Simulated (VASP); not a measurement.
# SiO2 (P1) in VASP: further runs, part 2 of 2

VASP 6.6.1. Earlier steps stand in the parts before.

**3. Single point, LDA (atom 3 (O) moved by -0.348 Å along [0 1 0] and -0.348 Å along [0 0 1])**

Input file INCAR:

```
ALGO = Normal
EDIFF = 1E-6
ENCUT = 600
GGA = CA
GGA_COMPAT = F
ISIF = 2
ISMEAR = 0
LASPH = T
LCHARG = F
LREAL = F
LWAVE = F
NBANDS = 25
NELM = 120
PREC = Accurate
SIGMA = 0.05
```

Input file KPOINTS:

```
k-points
0
Gamma
  6 6 8
```

Input file POSCAR:

```
SiO2
1.0
    4.1548619926      0.0000000000      0.0000000000
    0.0000000000      4.1548619926      0.0000000000
    0.0000000000      0.0000000000      2.6614337312
Si O
2 4
Direct
    0.5000000000      0.5000000000      0.5000000000
    0.0000000000      0.0000000000      0.0000000000
    0.6944352006      0.6106779060     -0.1307565903
    0.1944352006      0.8055647994      0.5000000000
    0.3055647994      0.3055647994      0.0000000000
    0.8055647994      0.1944352006      0.5000000000
```

Potentials or basis: VASP PAW LDA potentials, release 64 (Si, O).

On the command line:

```console
cat potpaw_LDA.64/Si/POTCAR potpaw_LDA.64/O/POTCAR > POTCAR
mpirun -np 1 vasp_std > vasp.out
```

OUTCAR:

```text
EDIFF = 1E-6
   ENCUT = 600
   GGA = CA
   ISIF = 2
   ISMEAR = 0
   LASPH = T
   LREAL = F
   NELM = 120
   PREC = Accurate

 ion  position               nearest neighbor table
   1  0.500  0.500  0.500-   3 1.35   5 1.75   5 1.75   6 1.80   4 1.80   3 1.92
   2  0.000  0.000  0.000-   4 1.75   6 1.75   4 1.75   6 1.75   5 1.80   3 2.09
   3  0.694  0.611  0.869-   1 1.35   1 1.92   2 2.09
   4  0.194  0.806  0.500-   2 1.75   2 1.75   1 1.80
   5  0.306  0.306  0.000-   1 1.75   1 1.75   2 1.80
   6  0.806  0.194  0.500-   2 1.75   2 1.75   1 1.80

  LATTYP: Found a simple tetragonal cell.
 ALAT       =     4.1548619926
 C/A-ratio  =     0.6405588768

  Lattice vectors:

 A1 = (   4.1548619926,   0.0000000000,   0.0000000000)
 A2 = (   0.0000000000,   4.1548619926,   0.0000000000)
 A3 = (   0.0000000000,   0.0000000000,   2.6614337312)

Analysis of symmetry for initial positions (statically):
=====================================================================
 Subroutine PRICEL returns:
 Original cell was already a primitive cell.

 Routine SETGRP: Setting up the symmetry group for a
 simple tetragonal supercell.

 Subroutine GETGRP returns: Found  1 space group operations
 (whereof  1 operations were pure point group operations)
 out of a pool of 16 trial point group operations.

The static configuration has the point symmetry C_1 .

Analysis of symmetry for dynamics (positions and initial velocities):
=====================================================================
 Subroutine PRICEL returns:
 Original cell was already a primitive cell.

 Routine SETGRP: Setting up the symmetry group for a
 simple tetragonal supercell.

 Subroutine GETGRP returns: Found  1 space group operations
 (whereof  1 operations were pure point group operations)
 out of a pool of 16 trial point group operations.

The dynamic configuration has the point symmetry C_1 .

 Subroutine INISYM returns: Found  1 space group operations
 (whereof  1 operations are pure point group operations),
 and found     1 'primitive' translations

----------------------------------------------------------------------------------------

                                     Primitive cell

  volume of cell :      45.9440

  direct lattice vectors                    reciprocal lattice vectors
     4.154861993  0.000000000  0.000000000     0.240681881  0.000000000  0.000000000
     0.000000000  4.154861993  0.000000000     0.000000000  0.240681881  0.000000000
     0.000000000  0.000000000  2.661433731     0.000000000  0.000000000  0.375737328

  length of vectors
     4.154861993  4.154861993  2.661433731     0.240681881  0.240681881  0.375737328

  position of ions in fractional coordinates (direct lattice)
     0.500000000  0.500000000  0.500000000
     0.000000000  0.000000000  0.000000000
     0.694435201  0.610677906  0.869243410
     0.194435201  0.805564799  0.500000000
     0.305564799  0.305564799  0.000000000
[... 33 lines left out ...]
 ===========================================

 Found    148 irreducible k-points:

 Following reciprocal coordinates:
            Coordinates               Weight
  0.000000  0.000000  0.000000      1.000000
  0.166667  0.000000  0.000000      2.000000
  0.000000  0.166667  0.000000      2.000000
  0.333333  0.000000  0.000000      2.000000
  0.000000  0.333333  0.000000      2.000000
  0.500000  0.000000  0.000000      1.000000
[... 16 lines left out ...]
  0.000000  0.166667  0.125000      2.000000
 -0.166667  0.000000  0.125000      2.000000
 [... further k-points ...]
   k-points           NKPTS =    148   k-points in BZ     NKDIM =    148   number of bands    NBANDS=     25
   number of dos      NEDOS =    301   number of ions     NIONS =      6
   total plane-waves  NPLWV =  31104
   dimension x,y,z NGX =    36 NGY =   36 NGZ =   24
   dimension x,y,z NGXF=    72 NGYF=   72 NGZF=   48
   ions per type =               2   4
   NGX,Y,Z   is equivalent  to a cutoff of  14.40, 14.40, 14.99 a.u.
   NGXF,Y,Z  is equivalent  to a cutoff of  28.81, 28.81, 29.98 a.u.
 SYSTEM =  unknown system
   PREC   = accura    normal or accurate (medium, high low for compatibility)
   ISTART =      0    job   : 0-new  1-cont  2-samecut
   ICHARG =      2    charge: 1-file 2-atom 10-const
   ISPIN  =      1    spin polarized calculation?
   LNONCOLLINEAR =      F non collinear calculations
   LSORBIT =      F    spin-orbit coupling
   LASPH  =      T    aspherical Exc in radial PAW
   ENCUT  =  600.0 eV  44.10 Ry    6.64 a.u.   8.30  8.30  5.32*2*pi/ulx,y,z
   NELM   =    120;   NELMIN=  2; NELMDL= -5     # of ELM steps
   EDIFF  = 0.1E-05   stopping-criterion for ELM
   LREAL  =      F    real-space projection
   EDIFFG = 0.1E-04   stopping-criterion for IOM
   NSW    =      0    number of steps for IOM
   IBRION =     -1    ionic relax: 0-MD 1-quasi-New 2-CG
   NFREE  =      0    steps in history (QN), initial steepest desc. (CG)
   ISIF   =      2    stress and relaxation
   ISYM   =      2    0-nonsym 1-usesym 2-fastsym
   POTIM  = 0.5000    time-step for ionic-motion
   TEBEG  =    0.0;   TEEND  =   0.0 temperature during run
   PSTRESS=    0.0 pullay stress
   NELECT =      32.0000    total number of electrons
   NUPDOWN=      -1.0000    fix difference up-down
   EMIN   =  10.00;   EMAX   =-10.00  energy-range for DOS
   EFERMI =   0.00;   METHOD = LEGACY
   ISMEAR =     0;   SIGMA  =   0.05  broadening in eV -4-tet -1-fermi 0-gaus
   EFERMI_NEDOS =   21; number of points for ismear=-14 and -15
   IALGO  =     38    algorithm
   IMIX   =      4    mixing-type and parameters
     AMIX     =   0.40;   BMIX     =  1.00
     AMIX_MAG =   1.60;   BMIX_MAG =  1.00
  volume/ion in A,a.u.               =       7.66        51.67
  Fermi-wavevector in a.u.,A,eV,Ry     =   1.451160  2.742294 28.652025  2.105864
  Thomas-Fermi vector in A             =   2.568689
   LORBIT       =      0    0 simple, 1 ext, 2 COOP (PROOUT), +10 PAW based schemes
   GGA     = CA    functional components
   LHFCALC =     F    Hartree Fock is set to
   AEXX    =    0.0000 exact exchange contribution
   IVDW    =     0    specifies the selected vdW correction
   LEPSILON=     F    determine dielectric tensor
   LRPA    =     F    only Hartree local field effects (RPA)
 non-spin polarized calculation
 Gauss-broadening in eV      SIGMA  =   0.05
  energy-cutoff  :      600.00
  volume of cell :       45.94
 maximum number of plane-waves:      1556
 NGX is ok and might be reduce to    36
   NGX = 17   NGY = 17   NGZ = 11

 number of electron      31.9999998 magnetization

 Free energy of the ion-electron system (eV)
  ---------------------------------------------------
  ext. energy  EPLUGINS =         0.00000000
  ---------------------------------------------------
  free energy    TOTEN  =       -47.85083939 eV

  energy without entropy =      -47.85083939  energy(sigma->0) =      -47.85083939

 E-fermi :   8.4884     XC(G=0): -12.7445

 val. band max:        8.2539258142   @ k =   0.0000   0.0000   0.0000
 cond. band min:      13.3451391496   @ k =   0.0000   0.0000   0.0000
 fundamental gap:      5.0912133354
 Fermi energy:         8.4884094186

 k-point     1 :       0.0000    0.0000    0.0000
  band No.  band energies     occupation
      1     -14.6317      2.00000
      2     -11.2145      2.00000
      3     -10.4517      2.00000
      4     -10.0229      2.00000
      5      -2.0389      2.00000
      6       1.0318      2.00000
[... 661 lines left out ...]
     24      22.0460      0.00000
     25      22.7141      0.00000

 [... further k-points ...]

------------------------ aborting loop because EDIFF is reached ----------------------------------------

  FORCE on cell =-STRESS in cart. coord.  units (eV):
  Direction    XX          YY          ZZ          XY          YZ          ZX
  --------------------------------------------------------------------------------------
  -------------------------------------------------------------------------------------
  Total       12.1506715      8.2202489     10.7786488      5.5604539      6.2650771      8.7347772
  in kB      423.7229634    286.6597293    375.8772493    193.9063189    218.4782154    304.6025604
  external PRESSURE =     362.0866473 kB  Pullay stress =       0.0000000 kB

 VOLUME and BASIS-vectors are now :
 -----------------------------------------------------------------------------
  energy-cutoff  :      600.00
  volume of cell :       45.94
      direct lattice vectors                 reciprocal lattice vectors
     4.154861993  0.000000000  0.000000000     0.240681881  0.000000000  0.000000000
     0.000000000  4.154861993  0.000000000     0.000000000  0.240681881  0.000000000
     0.000000000  0.000000000  2.661433731     0.000000000  0.000000000  0.375737328

 POSITION                                       TOTAL-FORCE (eV/Angst)
 -----------------------------------------------------------------------------------
      2.07743      2.07743      1.33072       -11.122150     -7.657973    -13.652163
      0.00000      0.00000      0.00000         0.580342      0.754368     -0.340930
      2.88528      2.53728      2.31343        11.919679     12.809908     16.811283
      0.80785      3.34701      1.33072         0.197187     -0.180294     -1.053573
      1.26958      1.26958      0.00000        -2.043452     -1.645134      0.314324
      3.34701      0.80785      1.33072         0.468394     -4.080875     -2.078942
 -----------------------------------------------------------------------------------
    total drift:                               -0.000654     -0.000840     -0.001339

  FREE ENERGIE OF THE ION-ELECTRON SYSTEM (eV)
  ---------------------------------------------------
  free  energy   TOTEN  =       -47.8508393889 eV

  energy  without entropy=      -47.8508393889  energy(sigma->0) =      -47.85083939
```

OSZICAR:

```text
N       E                     dE             d eps       ncg     rms          rms(c)
DAV:   1     0.151599080661E+03    0.15160E+03   -0.19344E+04  7456   0.139E+03
DAV:   2    -0.466561693983E+02   -0.19826E+03   -0.18893E+03  9440   0.301E+02
DAV:   3    -0.542472096923E+02   -0.75910E+01   -0.75585E+01  9830   0.563E+01
DAV:   4    -0.542966244110E+02   -0.49415E-01   -0.49401E-01  8646   0.525E+00
DAV:   5    -0.542970289918E+02   -0.40458E-03   -0.40451E-03  9968   0.455E-01    0.216E+01
DAV:   6    -0.480040738309E+02    0.62930E+01   -0.15464E+01  9237   0.290E+01    0.104E+01
DAV:   7    -0.479064485542E+02    0.97625E-01   -0.11340E+00  9654   0.691E+00    0.381E+00
DAV:   8    -0.478585320895E+02    0.47916E-01   -0.69860E-02  9169   0.227E+00    0.151E+00
DAV:   9    -0.478508671042E+02    0.76650E-02   -0.12114E-02  9734   0.101E+00    0.234E-01
DAV:  10    -0.478508774765E+02   -0.10372E-04   -0.16998E-03  9023   0.292E-01    0.166E-01
DAV:  11    -0.478508378238E+02    0.39653E-04   -0.15241E-04  9574   0.133E-01    0.530E-02
DAV:  12    -0.478508391343E+02   -0.13105E-05   -0.37027E-05  9197   0.496E-02    0.299E-02
DAV:  13    -0.478508393889E+02   -0.25463E-06   -0.17292E-06  5999   0.989E-03
   1 F= -.47850839E+02 E0= -.47850839E+02  d E =-.275140E-13
```

It took 3.5 min on 1 thread of Intel Xeon 8259CL, shared host; peak memory 0.26 GiB.

Results:

| Quantity | Value |
| --- | --- |
| Free energy | -47.8508 eV |
| Pressure | 36.2 GPa |
| Largest force | 24.265 eV/Å |
| Band gap on the k mesh | 5.09 eV |

Forces in eV/Å, atoms in the order of the input:
```
Si  -11.122  -7.658 -13.652
Si    0.580   0.754  -0.341
O    11.920  12.810  16.811
O     0.197  -0.180  -1.054
O    -2.043  -1.645   0.314
O     0.468  -4.081  -2.079
```

Caveat: the cell differs from its parent crystal (atom 3 (O) moved by -0.348 Å along [0 1 0] and -0.348 Å along [0 0 1]); the cell stands under pressure; forces of over 1 eV/Å act on the atoms, so gaps and moduli don't describe the material at rest.

**4. Single point, LDA (atom 3 (O) moved by -0.348 Å along [0 1 0] and -0.580 Å along [0 0 1])**

Input file INCAR:

```
PREC = Accurate
ENCUT = 600
EDIFF = 1E-6
ISMEAR = 0
SIGMA = 0.05
LREAL = False
LASPH = True
NELM = 120
ALGO = Normal
ISIF = 2
LWAVE = False
LCHARG = False
GGA = CA
NBANDS = 25
GGA_COMPAT = False
```

Input file KPOINTS:

```
regular mesh
0
Gamma
  6 6 8
```

POSCAR, as its differences from that of step 3:

```diff
@@ -10,3 +10,3 @@
     0.0000000000      0.0000000000      0.0000000000
-    0.6944352006      0.6106779060     -0.1307565903
+    0.6944352006      0.6106779060     -0.2179276505
     0.1944352006      0.8055647994      0.5000000000
```

On the command line:

```console
cat potpaw_LDA.64/Si/POTCAR potpaw_LDA.64/O/POTCAR > POTCAR
mpirun -np 1 vasp_std > vasp.out
```

Wall time 4 min (1 thread of Intel Xeon 8259CL, shared host); peak memory 0.26 GiB.

It converged, with:

* Free energy: -42.2909 eV
* Pressure: 72.7 GPa
* Largest force: 49.828 eV/Å
* Band gap on the k mesh: 4.49 eV

Forces in eV/Å, atoms in the order of the input:
```
Si  -30.193 -18.613 -27.031
Si    0.617   0.813  -0.406
O    29.965  24.285  31.546
O     0.181  -0.070  -1.476
O    -1.374  -1.012   0.372
O     0.804  -5.403  -3.004
```

Stress tensor (GPa, compression positive):
```
98.55 45.77 65.80
45.77 55.81 44.24
65.80 44.24 63.76
```

Levels at points of the mesh, in eV from the valence-band top:
```csv
k point,band 14,band 15,band 16,band 17,band 18,band 19
"(0.00, 0.00, 0.00)",-1.14,-0.67,0.00,4.49,6.59,7.87
"(0.50, 0.00, 0.00)",-2.51,-1.29,-0.83,5.58,6.23,8.21
"(0.00, 0.50, 0.00)",-2.81,-1.61,-1.09,5.72,6.40,8.57
"(0.50, 0.50, 0.00)",-2.59,-1.76,-1.46,5.47,6.09,8.71
"(0.00, 0.00, 0.50)",-3.02,-2.63,-1.19,5.71,8.35,9.91
"(0.50, 0.00, 0.50)",-2.56,-1.90,-1.29,5.80,8.44,9.97
"(0.00, 0.50, 0.50)",-2.38,-2.07,-1.42,5.75,7.89,9.68
"(0.50, 0.50, 0.50)",-2.14,-1.71,-1.03,5.62,7.27,9.30
```

Caveat: the cell differs from its parent crystal (atom 3 (O) moved by -0.348 Å along [0 1 0] and -0.580 Å along [0 0 1]); atoms lie so close that the PAW spheres overlap strongly, which falsifies energies and pressures; the cell stands under pressure; forces of over 1 eV/Å act on the atoms, so gaps and moduli don't describe the material at rest. A k mesh can miss the band edges.

**5. Summary**

| cell | gap on the mesh (eV) | pressure (GPa) | largest force (eV/Å) |
| --- | --- | --- | --- |
| as given, atomic positions A | 5.56 | 0.8 | 3.20 |
| as given, atomic positions B | 5.09 | 36.2 | 24.27 |
| as given, atomic positions C | 4.49 | 72.7 | 49.83 |

Alike in all rows: task single point; level LDA; potentials or basis VASP PAW LDA potentials, release 64 (Si, O); no spin polarisation; k mesh 6 × 6 × 8; cutoff (eV) 600; smearing gaussian 0.05 eV.

Caveats: forces of over 1 eV/Å act on the atoms, so gaps and moduli don't describe the material at rest; the cell stands under pressure (at least some runs); atoms lie so close that the PAW spheres overlap strongly, which falsifies energies and pressures (at least some runs).

Total energies depend on the potentials used, so only differences within one code and one set of settings carry meaning.
